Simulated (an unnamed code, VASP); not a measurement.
# Ge15Rh: VASP beside the unnamed code

```
CELL_PARAMETERS angstrom
0.00000 5.65754 5.65754
5.65754 0.00000 5.65754
5.65754 5.65754 0.00000
ATOMIC_POSITIONS crystal
Rh 0.00000 0.00000 0.00000
Ge 0.99958 0.99958 0.50042
Ge 0.99958 0.50042 0.99958
Ge 0.99958 0.50042 0.50042
Ge 0.50042 0.99958 0.99958
Ge 0.50042 0.99958 0.50042
Ge 0.50042 0.50042 0.99958
Ge 0.50000 0.50000 0.50000
Ge 0.12159 0.12159 0.12159
Ge 0.12159 0.12159 0.63522
Ge 0.12159 0.63522 0.12159
Ge 0.12402 0.62533 0.62533
Ge 0.63522 0.12159 0.12159
Ge 0.62533 0.12402 0.62533
Ge 0.62533 0.62533 0.12402
Ge 0.62533 0.62533 0.62533
```

Alike in both runs: task single point; functional PBEsol; k mesh 3 × 3 × 3; occupations gaussian, width 0.05 eV; collinear spin; Hubbard terms Rh d U = 2.0 eV.

```csv
,VASP,unnamed code
version,VASP 6.6.1,unnamed code
potentials or method,"VASP PAW PBE potentials, release 64 (Rh_pv, Ge_d)","scalar-relativistic, plane waves, PAW"
plane-wave cutoff (eV),500,420
valence electrons in the cell,225,227
```

|  | VASP | unnamed code | unnamed code less VASP |
| --- | --- | --- | --- |
| gap on the k mesh at the Fermi level (eV) | none | none | - |
| pressure (GPa) | -0.5 | -0.3 | +0.20 |
| rms of the force components (eV/Å) | 0.020 | 0.005 | -0.0153 |
| net moment per atom (μB) | 0.06 | 0.05 | -0.001 |
| size of the moment on the site where the two differ most (μB) | 0.34 | 0.27 | -0.064 |

VASP's potentials were made for PBE, not for PBEsol. Site moments also hang on the region over which each program counts them. The programs project onto different local orbitals, so the same U acts differently, and such runs can settle in different states. Atom by atom the forces differ by 0.017 eV/Å (rms over components). A gap of «none» marks a metal or a gap that the smearing closes. VASP's potentials hold 225 valence electrons a cell and the unnamed code's 227, so a difference there can come from the potentials and not from the codes. The unnamed code's warnings: filled band counts differ across k points, specified occupation not kept.

How long it took:

- unnamed code: 18 s of wall time on 4 threads of an AMD EPYC 9R45 (Zen 5), started by `dft run input.yaml --threads 4 --pin off --max-ram 8192MiB --backend cpu --events-out ev --progress --plain --runs-dir out`.

Each time is that of a single run on a host shared with other jobs, which can slow it. A time includes anything else that the run computed. The unnamed code was a development build. These times show the scale of the cost.
